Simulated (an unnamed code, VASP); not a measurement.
**MnSi3: VASP beside the unnamed code**

The input INCAR:

```
SYSTEM = MnSi3
PREC = Accurate
ENCUT = 500
EDIFF = 1E-6
ISMEAR = 0
SIGMA = 0.1
LREAL = .FALSE.
LASPH = .TRUE.
NELM = 200
ALGO = Normal
ISIF = 2
LWAVE = .FALSE.
LCHARG = .FALSE.
ISPIN = 2
MAGMOM = 3.5 0 0 0
LORBIT = 11
LMAXMIX = 4
GGA = PE
NBANDS = 24
GGA_COMPAT = .FALSE.
```

Contents of KPOINTS:

```
regular mesh
0
G
  12 12 12
  0 0 0
```

The input POSCAR:

```
MnSi3
1.0
    3.7847095552      0.0000000000      0.0000000000
    0.0000000000      3.7847095552      0.0000000000
    0.0000000000      0.0000000000      3.7847095552
Mn Si
1 3
Direct
    0.0000000000      0.0000000000      0.0000000000
    0.0000000000      0.5000000000      0.5000000000
    0.5000000000      0.0000000000      0.5000000000
    0.5000000000      0.5000000000      0.0000000000
```

Input for the unnamed code:

```yaml
crystal:
  lattice:
    - [3.7847095552, 0.0, 0.0]
    - [0.0, 3.7847095552, 0.0]
    - [0.0, 0.0, 3.7847095552]
  atoms:
    - { symbol: Mn, position: [0.0, 0.0, 0.0], spin: 3.5 }
    - { symbol: Si, position: [0.0, 0.5, 0.5] }
    - { symbol: Si, position: [0.5, 0.0, 0.5] }
    - { symbol: Si, position: [0.5, 0.5, 0.0] }
basis:
  ecutwfc: 420
kpoints:
  mp_grid: { grid: [12, 12, 12] }
hamiltonian:
  xc: pbe
scf:
  occupations: { method: gaussian, width: 0.1 }
  n_extra_bands: 4
output:
  forces: true
  eigenvalues: true
  stress: true
magnetization:
  spin_polarized: true
```

Alike in both runs: task single point; functional PBE; k mesh 12 × 12 × 12; occupations gaussian, width 0.1 eV; collinear spin.

```csv
,VASP,unnamed code
version,VASP 6.6.1,unnamed code
potentials or method,"VASP PAW PBE potentials, release 64 (Mn_pv, Si)","scalar-relativistic, plane waves, PAW"
plane-wave cutoff (eV),500,420
valence electrons in the cell,25,27
```

```csv
,VASP,unnamed code,unnamed code less VASP
gap on the k mesh at the Fermi level (eV),none,none,-
pressure (GPa),-0.1,0.0,+0.04
net moment per atom (μB),0.74,0.74,-0.001
size of the moment on the site where the two differ most (μB),2.93,2.92,-0.012
```

Site moments also hang on the region over which each program counts them. A gap of «none» marks a metal or a gap that the smearing closes. The functional is the same, so the differences come from potentials, cutoffs and numerics. VASP's potentials hold 25 valence electrons a cell and the unnamed code's 27, so a difference there can come from the potentials and not from the codes. The unnamed code's warnings: moment headroom below auto.

Time and hardware:

- unnamed code: 23 s of wall time on 1 thread of an AMD EPYC 7R43 (Zen 3), started by `dft run input.yaml --threads 1 --pin off --max-ram 2560MiB --backend cpu --events-out ev --progress --plain --runs-dir out`.

Each run was timed once on a shared host, so it is rough. A run may also have computed things that aren't shown. The unnamed code was a development build. These times show the scale of the cost.
